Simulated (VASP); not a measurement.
Wanted: the native input for a VASP 6.6.1 run.

* Task: relaxation of cell and atoms
* Functional: PBE
* Potentials or basis: VASP PAW PBE potentials, release 64 (Nb_sv, Si, O)
* Cutoff: 600 eV
* k mesh: 2 × 2 × 4
* Occupations: gaussian, width 0.15 eV
* Spin: no spin polarisation
* Dipole correction: no
* Further INCAR settings: ALGO = Normal; EDIFF = 1e-07; IBRION = 2; EDIFFG = -0.08; NSW = 36; ISIF = 3

The structure of Nb2SiO2 lies in POSCAR:

```
Nb2SiO2
1.0
    6.5992985200      0.0000000000      0.0000000000
    0.0000000000      6.5992985200      0.0000000000
    0.0000000000      0.0000000000      3.1438013400
Nb Si O
4 2 4
Direct
    0.6725481200      0.1725481200      0.5000000000
    0.3274518800      0.8274518800      0.5000000000
    0.1725481200      0.3274518800      0.5000000000
    0.8274518800      0.6725481200      0.5000000000
    0.0000000000      0.0000000000      0.0000000000
    0.5000000000      0.5000000000      0.0000000000
    0.1284454500      0.6284454500      0.0000000000
    0.8715545500      0.3715545500      0.0000000000
    0.6284454500      0.8715545500      0.0000000000
    0.3715545500      0.1284454500      0.0000000000
```

The cell was generated, and may not be a known phase.

The input as run:

INCAR

```
PREC = Accurate
ENCUT = 600
EDIFF = 1E-7
ISMEAR = 0
SIGMA = 0.15
LREAL = False
LASPH = True
NELM = 120
ALGO = Normal
ISIF = 3
LWAVE = False
LCHARG = False
GGA = PE
IBRION = 2
NSW = 36
EDIFFG = -0.08
GGA_COMPAT = False
NELMIN = 4
```

KPOINTS

```
Automatic mesh
0
Gamma
  2 2 4
```

Potentials or basis: VASP PAW PBE potentials, release 64 (Nb_sv, Si, O).

Run with:

```sh
$ cat potpaw_PBE.64/Nb_sv/POTCAR potpaw_PBE.64/Si/POTCAR potpaw_PBE.64/O/POTCAR > POTCAR
$ mpirun -np 1 vasp_std > vasp.out
```

Results of the run:

| Quantity | Value |
| --- | --- |
| Relaxed volume | 11.69 Å³/atom |
| Relaxed cell | a = 6.547 Å, b = 6.547 Å, c = 2.728 Å, α = 90.00°, β = 90.00°, γ = 90.00° |
| Space group after relaxing (to 0.1 Å) | P4/mbm (No. 127) |
| Energy gained by relaxing | 324.7 meV/atom |
| Ionic steps | 8 |
| Pressure after relaxing | -0.1 GPa |
| Largest force after relaxing | 0.047 eV/Å |
| Band gap on the k mesh | zero (bands 42 and 43 overlap by 0.32 eV) |

Caveat: the k points lie up to 0.58 Å⁻¹ apart in the final cell; the relaxation stopped at a loose force limit of 0.08 eV/Å, so its end isn't a converged minimum.

It took 13 min on 1 thread of Intel(R) Xeon(R) 6975P-C (Granite Rapids) (shared host), peak memory 0.32 GiB.
